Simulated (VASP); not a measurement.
Here is a VASP 6.6.1 calculation.

Contents of INCAR:

```
SYSTEM = SnS2
PREC = Accurate
ENCUT = 520
EDIFF = 1E-6
ISMEAR = 0
SIGMA = 0.01
LREAL = Auto
LASPH = .TRUE.
NELM = 80
ALGO = Normal
ISIF = 2
LWAVE = .FALSE.
LCHARG = .FALSE.
GGA = PE
NBANDS = 180
```

The input KPOINTS:

```
Automatic mesh
0
Gamma
  2 2 2
  0.5 0.5 0.5
```

Contents of POSCAR:

```
SnS2
1.0
   -7.4062498280      0.0000000000     -6.8276762004
    3.7031249140      6.4140004978     -6.8276762004
    3.7031249140     -6.4140004978     -6.8276762004
Sn S
12 24
Direct
    0.8333333333      0.3333333333      0.8333333333
    0.5000000000      1.0000000000      0.5000000000
    0.6666666667      0.1666666667      0.1666666667
    0.1666666667      0.1666666667      0.6666666667
    0.6666666667      0.6666666667      0.6666666667
    0.3333333333      0.3333333333      0.3333333333
    0.0000000000      0.0000000000      0.0000000000
    0.8333333333      0.8333333333      0.3333333333
    0.5000000000      0.5000000000      0.0000000000
    0.3333333333      0.8333333333      0.8333333333
    1.0000000000      0.5000000000      0.5000000000
    0.1666666667      0.6666666667      0.1666666667
    0.7611833377      0.4278500044      0.5945166711
    0.4278500044      0.0945166711      0.2611833377
    0.5945166711      0.2611833377      0.9278500044
    0.0945166711      0.2611833377      0.4278500044
    0.5945166711      0.7611833377      0.4278500044
    0.2611833377      0.4278500044      0.0945166711
    0.9278500044      0.0945166711      0.7611833377
    0.7611833377      0.9278500044      0.0945166711
    0.4278500044      0.5945166711      0.7611833377
    0.2611833377      0.9278500044      0.5945166711
    0.9278500044      0.5945166711      0.2611833377
    0.0945166711      0.7611833377      0.9278500044
    0.4054833289      0.2388166623      0.5721499956
    0.0721499956      0.9054833289      0.2388166623
    0.2388166623      0.0721499956      0.9054833289
    0.7388166623      0.0721499956      0.4054833289
    0.2388166623      0.5721499956      0.4054833289
    0.9054833289      0.2388166623      0.0721499956
    0.5721499956      0.9054833289      0.7388166623
    0.4054833289      0.7388166623      0.0721499956
    0.0721499956      0.4054833289      0.7388166623
    0.9054833289      0.7388166623      0.5721499956
    0.5721499956      0.4054833289      0.2388166623
    0.7388166623      0.5721499956      0.9054833289
```

Potentials or basis: VASP PAW PBE potentials, release 64 (Sn_d, S).

Run with:

```sh
$ cat potpaw_PBE.64/Sn_d/POTCAR potpaw_PBE.64/S/POTCAR > POTCAR
$ mpirun -np 1 vasp_std > vasp.out
```

Problem. What does it give for the largest force?

Solution. 0.008 eV/Å.

Problem. Predict the pressure.

Solution. -0.1 GPa.

Forces in eV/Å, atoms in the order of the input:
```
Sn   0.000  0.000  0.000
Sn   0.000  0.000  0.000
Sn   0.000  0.000  0.000
Sn   0.000  0.000  0.000
Sn   0.000  0.000  0.000
Sn   0.000  0.000  0.000
Sn   0.000  0.000  0.000
Sn   0.000  0.000  0.000
Sn   0.000  0.000  0.000
Sn   0.000  0.000  0.000
Sn   0.000  0.000  0.000
Sn   0.000  0.000  0.000
S    0.000  0.000 -0.008
S    0.000  0.000 -0.008
S    0.000  0.000 -0.008
S    0.000  0.000 -0.008
S    0.000  0.000 -0.008
S    0.000  0.000 -0.008
S    0.000  0.000 -0.008
S    0.000  0.000 -0.008
S    0.000  0.000 -0.008
S    0.000  0.000 -0.008
S    0.000  0.000 -0.008
S    0.000  0.000 -0.008
S    0.000  0.000  0.008
S    0.000  0.000  0.008
S    0.000  0.000  0.008
S    0.000  0.000  0.008
S    0.000  0.000  0.008
S    0.000  0.000  0.008
S    0.000  0.000  0.008
S    0.000  0.000  0.008
S    0.000  0.000  0.008
S    0.000  0.000  0.008
S    0.000  0.000  0.008
S    0.000  0.000  0.008
```

Cost: the PBE single point behind this (36 atoms in its input) needed 17 min of wall time on one MPI rank of Intel Xeon 8259CL. The host was shared with other jobs, which can slow a run.
